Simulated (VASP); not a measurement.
HfGe, 2 atoms in the cell. The typed cell holds 2 atoms: a = 3.707 Å, b = 3.655 Å, c = 3.690 Å, α = 63.58°, β = 65.02°, γ = 63.18°. 

* Program: VASP 6.6.1
* Task: single point
* Functional: PBE
* Potentials or basis: VASP PAW PBE potentials, release 64 (Ge_d, Hf_pv)
* Cutoff: 500 eV
* k mesh: 6 × 6 × 6, shifted
* Occupations: fermi-dirac, width 0.1 eV
* Spin: no spin polarisation
* Dipole correction: no
* Further INCAR settings: ALGO = Normal; EDIFF = 1e-06; NBANDS = 19

Potentials or basis: VASP PAW PBE potentials, release 64 (Ge_d, Hf_pv).

Command:

```console
$ cat potpaw_PBE.64/Ge_d/POTCAR potpaw_PBE.64/Hf_pv/POTCAR > POTCAR
$ mpirun -np 1 vasp_std > vasp.out
```

Hardware: 1 thread of Intel(R) Xeon(R) Processor (Emerald Rapids), on a shared host.

Q: Estimate the wall time of this run.

A: It took 75 s on 1 thread of Intel(R) Xeon(R) Processor (Emerald Rapids) (shared host), peak memory 0.21 GiB. Counts: scf iterations 13, k points 108.
